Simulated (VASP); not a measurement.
Write the native input for VASP 6.6.1 that does the following.

- Task: single point
- Functional: PBE
- Potentials or basis: VASP PAW PBE potentials, release 64 (Si, Hf_pv)
- Cutoff: 520 eV
- k mesh: 5 × 5 × 5
- Occupations: gaussian, width 0.1 eV
- Spin: no spin polarisation
- Dipole correction: no
- Further INCAR settings: LREAL = Auto; ALGO = Normal; EDIFF = 1e-06; NBANDS = 71

The structure of HfSi3 lies in POSCAR:

```
HfSi3
1.0
    7.0271900000     -0.0672910000     -0.4402690000
   -0.0646140000      6.8063880000      0.1249730000
   -0.4532780000      0.1241190000      7.0959180000
Si Hf
15 5
Direct
    0.9966684358      0.0486646847      0.9156969085
    0.5665549256      0.3276341228      0.9367325200
    0.9113162973      0.6965056896      0.3783992465
    0.5679676033      0.1311197357      0.4708276614
    0.4607954722      0.6402351851      0.6283112676
    0.7561120497      0.4353671081      0.6826204604
    0.3736113242      0.0232534332      0.9138385747
    0.1930921486      0.4731790766      0.4448983648
    0.9911187565      0.7604992228      0.7056986436
    0.4041334203      0.8151147981      0.3015957291
    0.2805433613      0.9643275369      0.5856168660
    0.4644833179      0.6716514864      0.9692960610
    0.1635617843      0.3756663767      0.8092939868
    0.8933796177      0.3390078452      0.1541904106
    0.6922265575      0.9296997057      0.7523064387
    0.1028941572      0.6598318162      0.0725648268
    0.7106855477      0.9830649590      0.1475431033
    0.5817329350      0.4840013829      0.2981600789
    0.9448390313      0.1567079740      0.5274859374
    0.2361222268      0.1566309730      0.2286303198
```

These files were run (other wordings do the same):

INCAR

```
PREC = Accurate ; ENCUT = 520
EDIFF = 1E-6 ; ISMEAR = 0
SIGMA = 0.1 ; LREAL = Auto
LASPH = True ; NELM = 60
ALGO = Normal ; ISIF = 2
LWAVE = False ; LCHARG = False
GGA = PE ; NBANDS = 71
```

KPOINTS

```
Automatic mesh
0
Gamma
  5 5 5
```

Potentials or basis: VASP PAW PBE potentials, release 64 (Si, Hf_pv).

Command:

```sh
$ cat potpaw_PBE.64/Si/POTCAR potpaw_PBE.64/Hf_pv/POTCAR > POTCAR
$ mpirun -np 1 vasp_std > vasp.out
```

It gave:

The pressure is -0.1 GPa and the largest force is 0.326 eV/Å. The band gap on the k mesh is zero (bands 55 and 56 overlap by 0.20 eV).

Caveat: spin-orbit coupling is left out, which moves the levels of the heavy elements.

Wall time 18 min on 1 thread of Intel(R) Xeon(R) 6975P-C (Granite Rapids), with other jobs on the host, peak memory 1 GiB.
